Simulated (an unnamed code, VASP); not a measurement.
## F in VASP and in the unnamed code

Contents of INCAR:

```
SYSTEM = F
PREC = Accurate
ENCUT = 520
EDIFF = 1E-6
ISMEAR = 0
SIGMA = 0.05
LREAL = .FALSE.
LASPH = .TRUE.
NELM = 60
ALGO = Normal
ISIF = 2
LWAVE = .FALSE.
LCHARG = .FALSE.
GGA = PE
IVDW = 12
NBANDS = 22
```

KPOINTS

```
regular mesh
0
G
  8 8 4
  0 0 0
```

POSCAR

```
F
1.0
    2.8181532018     -1.7912036508      0.2974079766
    2.8181532018      1.7912036508      0.2974079766
   -0.8359919267      0.0000000000      6.7469186924
F
4
Direct
    0.9138648456      0.5855481450      0.1189334613
    0.4144518550      0.0861351544      0.3810665387
    0.0861351544      0.4144518550      0.8810665387
    0.5855481450      0.9138648456      0.6189334613
```

Input for the unnamed code:

```yaml
crystal:
  lattice:
    - [2.8181532018, -1.7912036508, 0.2974079766]
    - [2.8181532018, 1.7912036508, 0.2974079766]
    - [-0.8359919267, 0.0, 6.7469186924]
  atoms:
    - { symbol: F, position: [0.9138648456, 0.585548145, 0.1189334613] }
    - { symbol: F, position: [0.414451855, 0.0861351544, 0.3810665387] }
    - { symbol: F, position: [0.0861351544, 0.414451855, 0.8810665387] }
    - { symbol: F, position: [0.585548145, 0.9138648456, 0.6189334613] }
basis:
  ecutwfc: 520.0
kpoints:
  mp_grid: { grid: [8, 8, 4] }
hamiltonian:
  xc: pbe
  dispersion: d3bj
scf:
  occupations: { method: gaussian, width: 0.05 }
output:
  forces: true
  stress: true
  eigenvalues: true
  write_density: true
  write_potential: true
  elf: true
  volumetric_format: npy
```

Alike in both runs: task single point; functional PBE; dispersion D3(BJ); k mesh 8 × 8 × 4; occupations gaussian, width 0.05 eV; no spin polarisation.

```csv
,VASP,unnamed code
version,VASP 6.6.1,unnamed code
potentials or method,"VASP PAW PBE potentials, release 64 (F)","scalar-relativistic, plane waves, PAW"
plane-wave cutoff (eV),520,520
valence electrons in the cell,28,28
```

```csv
,VASP,unnamed code,unnamed code less VASP
gap on the k mesh at the Fermi level (eV),0.50,0.53,+0.028
least direct gap on the mesh (eV),0.50,0.53,+0.028
pressure (GPa),-10.9,-10.6,+0.30
"traceless stress, the component that is largest in VASP (GPa)",-14.72,-15.10,-0.385
rms of the force components (eV/Å),1.813,1.863,+0.0508
```

Atom by atom the forces differ by 0.051 eV/Å (rms over components).

Time and hardware:

- unnamed code: 6.3 s of wall time on 1 thread of an Arm Neoverse V2, started by `dft run input.yaml --threads 1 --pin off --max-ram 2048MiB --backend cpu --events-out ev --progress --plain --runs-dir out`.

Each run was timed once on a shared host, so it is rough. A run may also have computed things that aren't shown. The unnamed code was a development build.
